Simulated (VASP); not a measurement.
# InP (gw) (Imm2) in VASP: single point with PBEsol

Aim: the single point of InP (gw) with PBEsol.

Program: VASP 6.6.1. These are calculated values, not measurements. Logs are shortened: lines on timing, memory, paths and dates and some standing lists are left out, and cuts for length are marked.

## Step 1: The cell of the first run

Symmetry: Imm2, No. 44, orthorhombic system. The conventional cell has a = 4.115 Å, b = 4.158 Å, c = 5.911 Å, α = 90.00°, β = 90.00°, γ = 90.00°. Within 3.4 Å of In (site symmetry mm2) lie 4 P at 2.54 Å. P (site symmetry mm2) has 4 In at 2.54 Å within 3.4 Å.

## Step 2: Single point, PBEsol

Input file INCAR:

```
PREC = Accurate
ENCUT = 500
EDIFF = 1E-6
ISMEAR = 0
SIGMA = 0.01
LREAL = F
LASPH = T
NELM = 120
ALGO = Normal
ISIF = 2
LWAVE = F
LCHARG = F
GGA = PS
NBANDS = 16
GGA_COMPAT = F
```

Input file KPOINTS:

```
Automatic mesh
0
Gamma
  4 4 4
```

Input file POSCAR:

```
InP
1.0
   -0.0148974715      2.9249426461      2.9554704286
    2.9249426461     -0.0148974715      2.9554704286
    2.9100451746      2.9100451746      0.0000000000
In P
1 1
Direct
   -0.0008699098     -0.0008699098      0.0008699098
    0.2508699098      0.2508699098      0.2491300902
```

Potentials or basis: VASP PAW PBE potentials, release 64 (In_d, P).

The run is started by

```bash
$ cat potpaw_PBE.64/In_d/POTCAR potpaw_PBE.64/P/POTCAR > POTCAR
$ mpirun -np 1 vasp_std > vasp.out
```

OUTCAR:

```text
PREC = Accurate
   ENCUT = 500
   EDIFF = 1E-6
   ISMEAR = 0
   LREAL = F
   LASPH = T
   NELM = 120
   ISIF = 2
   GGA = PS

 ion  position               nearest neighbor table
   1  0.999  0.999  0.001-   2 2.54   2 2.54   2 2.54   2 2.54
   2  0.251  0.251  0.249-   1 2.54   1 2.54   1 2.54   1 2.54

  LATTYP: Found a body centered orthorhombic cell.
 ALAT       =     4.1154253530
 B/A-ratio  =     1.0102386531
 C/A-ratio  =     1.4362891682

  Lattice vectors:

 A1 = (  -2.9249426461,   0.0148974715,   2.9554704286)
 A2 = (   2.9249426461,  -0.0148974715,   2.9554704286)
 A3 = (  -0.0148974715,   2.9249426461,  -2.9554704286)

Analysis of symmetry for initial positions (statically):
=====================================================================
 Subroutine PRICEL returns:
 Original cell was already a primitive cell.

 Routine SETGRP: Setting up the symmetry group for a
 body centered orthorhombic supercell.

 Subroutine GETGRP returns: Found  4 space group operations
 (whereof  4 operations were pure point group operations)
 out of a pool of  8 trial point group operations.

The static configuration has the point symmetry C_2v.

Analysis of symmetry for dynamics (positions and initial velocities):
=====================================================================
 Subroutine PRICEL returns:
 Original cell was already a primitive cell.

 Routine SETGRP: Setting up the symmetry group for a
 body centered orthorhombic supercell.

 Subroutine GETGRP returns: Found  4 space group operations
 (whereof  4 operations were pure point group operations)
 out of a pool of  8 trial point group operations.

The dynamic configuration has the point symmetry C_2v.

 Subroutine INISYM returns: Found  4 space group operations
 (whereof  4 operations are pure point group operations),
 and found     1 'primitive' translations

----------------------------------------------------------------------------------------

                                     Primitive cell

  volume of cell :      50.5685

  direct lattice vectors                    reciprocal lattice vectors
    -0.014897472  2.924942646  2.955470429    -0.170077276  0.170077276  0.169177805
     2.924942646 -0.014897472  2.955470429     0.170077276 -0.170077276  0.169177805
     2.910045175  2.910045175  0.000000000     0.171818639  0.171818639 -0.169177805

  length of vectors
     4.158162680  4.158162680  4.115425353     0.294064091  0.294064091  0.296081777

  position of ions in fractional coordinates (direct lattice)
     0.999130090  0.999130090  0.000869910
     0.250869910  0.250869910  0.249130090

  ion indices of the primitive-cell ions
   primitive index   ion index
                 1           1
                 2           2

----------------------------------------------------------------------------------------

 KPOINTS: Automatic mesh

Automatic generation of k-mesh.
 Grid dimensions read from file:
 generate k-points for:    4    4    4

 Generating k-lattice:

  Cartesian coordinates                     Fractional coordinates (reciprocal lattice)
    -0.042519319  0.042519319  0.042294451     0.250000000 -0.000000000  0.000000000
     0.042519319 -0.042519319  0.042294451    -0.000000000  0.250000000  0.000000000
     0.042954660  0.042954660 -0.042294451     0.000000000  0.000000000  0.250000000

  Length of vectors
     0.073516023  0.073516023  0.074020444

  Shift w.r.t. Gamma in fractional coordinates (k-lattice)
     0.000000000  0.000000000  0.000000000

 Subroutine IBZKPT returns following result:
 ===========================================

 Found     18 irreducible k-points:

 Following reciprocal coordinates:
            Coordinates               Weight
  0.000000  0.000000  0.000000      1.000000
  0.250000  0.000000  0.000000      4.000000
  0.500000  0.000000  0.000000      2.000000
  0.250000  0.250000  0.000000      2.000000
  0.500000  0.250000  0.000000      4.000000
 -0.250000  0.250000  0.000000      2.000000
[... 10 lines left out ...]
  0.250000  0.250000  0.500000      2.000000
 -0.250000  0.250000  0.500000      2.000000
   k-points           NKPTS =     18   k-points in BZ     NKDIM =     18   number of bands    NBANDS=     16
   number of dos      NEDOS =    301   number of ions     NIONS =      2
   total plane-waves  NPLWV =  27000
   dimension x,y,z NGX =    30 NGY =   30 NGZ =   30
   dimension x,y,z NGXF=    60 NGYF=   60 NGZF=   60
   ions per type =               1   1
   NGX,Y,Z   is equivalent  to a cutoff of  11.99, 11.99, 12.12 a.u.
   NGXF,Y,Z  is equivalent  to a cutoff of  23.99, 23.99, 24.24 a.u.
 SYSTEM =  unknown system
   PREC   = accura    normal or accurate (medium, high low for compatibility)
   ISTART =      0    job   : 0-new  1-cont  2-samecut
   ICHARG =      2    charge: 1-file 2-atom 10-const
   ISPIN  =      1    spin polarized calculation?
   LNONCOLLINEAR =      F non collinear calculations
   LSORBIT =      F    spin-orbit coupling
   LASPH  =      T    aspherical Exc in radial PAW
   ENCUT  =  500.0 eV  36.75 Ry    6.06 a.u.   7.58  7.58  7.50*2*pi/ulx,y,z
   NELM   =    120;   NELMIN=  2; NELMDL= -5     # of ELM steps
   EDIFF  = 0.1E-05   stopping-criterion for ELM
   LREAL  =      F    real-space projection
   EDIFFG = 0.1E-04   stopping-criterion for IOM
   NSW    =      0    number of steps for IOM
   IBRION =     -1    ionic relax: 0-MD 1-quasi-New 2-CG
   NFREE  =      0    steps in history (QN), initial steepest desc. (CG)
   ISIF   =      2    stress and relaxation
   ISYM   =      2    0-nonsym 1-usesym 2-fastsym
   POTIM  = 0.5000    time-step for ionic-motion
   TEBEG  =    0.0;   TEEND  =   0.0 temperature during run
   PSTRESS=    0.0 pullay stress
   NELECT =      18.0000    total number of electrons
   NUPDOWN=      -1.0000    fix difference up-down
   EMIN   =  10.00;   EMAX   =-10.00  energy-range for DOS
   EFERMI =   0.00;   METHOD = LEGACY
   ISMEAR =     0;   SIGMA  =   0.01  broadening in eV -4-tet -1-fermi 0-gaus
   EFERMI_NEDOS =   21; number of points for ismear=-14 and -15
   IALGO  =     38    algorithm
   IMIX   =      4    mixing-type and parameters
     AMIX     =   0.40;   BMIX     =  1.00
     AMIX_MAG =   1.60;   BMIX_MAG =  1.00
  volume/ion in A,a.u.               =      25.28       170.63
  Fermi-wavevector in a.u.,A,eV,Ry     =   1.160216  2.192491 18.314829  1.346102
  Thomas-Fermi vector in A             =   2.296801
   LORBIT       =      0    0 simple, 1 ext, 2 COOP (PROOUT), +10 PAW based schemes
   GGA     = PS    functional components
   LHFCALC =     F    Hartree Fock is set to
   AEXX    =    0.0000 exact exchange contribution
   IVDW    =     0    specifies the selected vdW correction
   LEPSILON=     F    determine dielectric tensor
   LRPA    =     F    only Hartree local field effects (RPA)
 non-spin polarized calculation
 Gauss-broadening in eV      SIGMA  =   0.01
  energy-cutoff  :      500.00
  volume of cell :       50.57
 maximum number of plane-waves:      1298
   NGX = 15   NGY = 15   NGZ = 15

 number of electron      18.0000005 magnetization

 Free energy of the ion-electron system (eV)
  ---------------------------------------------------
  ext. energy  EPLUGINS =         0.00000000
  ---------------------------------------------------
  free energy    TOTEN  =        -9.03737856 eV

  energy without entropy =       -9.03737856  energy(sigma->0) =       -9.03737856

 E-fermi :   5.1856     XC(G=0):  -9.4410

 val. band max:        5.1397585364   @ k =   0.0000   0.0000   0.0000
 cond. band min:       5.6587170487   @ k =   0.0000   0.0000   0.0000
 fundamental gap:      0.5189585123
 Fermi energy:         5.1856120472

 k-point     1 :       0.0000    0.0000    0.0000
  band No.  band energies     occupation
      1      -9.1058      2.00000
      2      -9.1012      2.00000
      3      -9.1009      2.00000
      4      -8.9534      2.00000
      5      -8.9524      2.00000
      6      -6.4343      2.00000
[... 8 lines left out ...]
     15      14.4013      0.00000
     16      14.5673      0.00000

 k-point     2 :       0.2500    0.0000    0.0000
  band No.  band energies     occupation
      1      -9.1622      2.00000
      2      -9.0813      2.00000
      3      -9.0785      2.00000
      4      -8.9511      2.00000
      5      -8.9495      2.00000
      6      -5.7612      2.00000
[... 8 lines left out ...]
     15      13.6522      0.00000
     16      14.0158      0.00000

 k-point     3 :       0.5000    0.0000    0.0000
  band No.  band energies     occupation
      1      -9.2167      2.00000
      2      -9.0662      2.00000
      3      -9.0633      2.00000
      4      -8.9408      2.00000
      5      -8.9384      2.00000
      6      -4.7126      2.00000
[... 8 lines left out ...]
     15      15.6252      0.00000
     16      15.6861      0.00000

 k-point     4 :       0.2500    0.2500    0.0000
  band No.  band energies     occupation
      1      -9.2044      2.00000
      2      -9.0517      2.00000
      3      -9.0499      2.00000
      4      -8.9748      2.00000
      5      -8.9366      2.00000
      6      -5.5423      2.00000
[... 8 lines left out ...]
     15      15.0933      0.00000
     16      16.9420      0.00000
[... 210 lines left out ...]
 k-point    16 :       0.5000   -0.0000    0.5000
  band No.  band energies     occupation
      1      -9.2848      2.00000
      2      -9.0059      2.00000
      3      -8.9995      2.00000
      4      -8.9977      2.00000
      5      -8.9168      2.00000
      6      -4.0184      2.00000
[... 8 lines left out ...]
     15      15.8119      0.00000
     16      16.7978      0.00000

 k-point    17 :       0.2500    0.2500    0.5000
  band No.  band energies     occupation
      1      -9.2157      2.00000
      2      -9.0587      2.00000
      3      -9.0473      2.00000
      4      -8.9568      2.00000
      5      -8.9448      2.00000
      6      -4.8070      2.00000
[... 8 lines left out ...]
     15      15.5186      0.00000
     16      16.8737      0.00000

 k-point    18 :      -0.2500    0.2500    0.5000
  band No.  band energies     occupation
      1      -9.2512      2.00000
      2      -9.0439      2.00000
      3      -9.0072      2.00000
      4      -8.9752      2.00000
      5      -8.9359      2.00000
      6      -3.9401      2.00000
[... 8 lines left out ...]
     15      16.4093      0.00000
     16      17.0155      0.00000

------------------------ aborting loop because EDIFF is reached ----------------------------------------

  FORCE on cell =-STRESS in cart. coord.  units (eV):
  Direction    XX          YY          ZZ          XY          YZ          ZX
  --------------------------------------------------------------------------------------
  -------------------------------------------------------------------------------------
  Total        0.1920168      0.1920168      0.0480499      0.1380614      0.0000000      0.0000000
  in kB        6.0837282      6.0837282      1.5223804      4.3742427      0.0000000      0.0000000
  external PRESSURE =       4.5632790 kB  Pullay stress =       0.0000000 kB

 VOLUME and BASIS-vectors are now :
 -----------------------------------------------------------------------------
  energy-cutoff  :      500.00
  volume of cell :       50.57
      direct lattice vectors                 reciprocal lattice vectors
    -0.014897472  2.924942646  2.955470429    -0.170077276  0.170077276  0.169177805
     2.924942646 -0.014897472  2.955470429     0.170077276 -0.170077276  0.169177805
     2.910045175  2.910045175  0.000000000     0.171818639  0.171818639 -0.169177805

 POSITION                                       TOTAL-FORCE (eV/Angst)
 -----------------------------------------------------------------------------------
      2.91005      2.91005      5.90580        -0.000000     -0.000000      0.003001
      1.45502      1.45502      1.48288         0.000000      0.000000     -0.003001
 -----------------------------------------------------------------------------------
    total drift:                                0.000000      0.000000      0.000035

  FREE ENERGIE OF THE ION-ELECTRON SYSTEM (eV)
  ---------------------------------------------------
  free  energy   TOTEN  =        -9.0373785626 eV

  energy  without entropy=       -9.0373785626  energy(sigma->0) =       -9.03737856
```

Run time: 27 s. Hardware: 1 thread of Intel Xeon 8259CL, shared host; peak memory 0.17 GiB.

Results:

| Item | Value |
| --- | --- |
| Free energy | -9.0374 eV |
| Pressure | 0.5 GPa |
| Largest force | 0.003 eV/Å |
| Band gap on the k mesh | 0.52 eV, direct |

Forces in eV/Å, atoms in the order of the input:
```
In   0.000  0.000  0.003
P    0.000  0.000 -0.003
```

Caveat: the k points lie up to 0.47 Å⁻¹ apart; the PAW data sets were made with another functional, which shifts forces and pressure a little; spin-orbit coupling is left out, which moves the levels of the heavy elements.
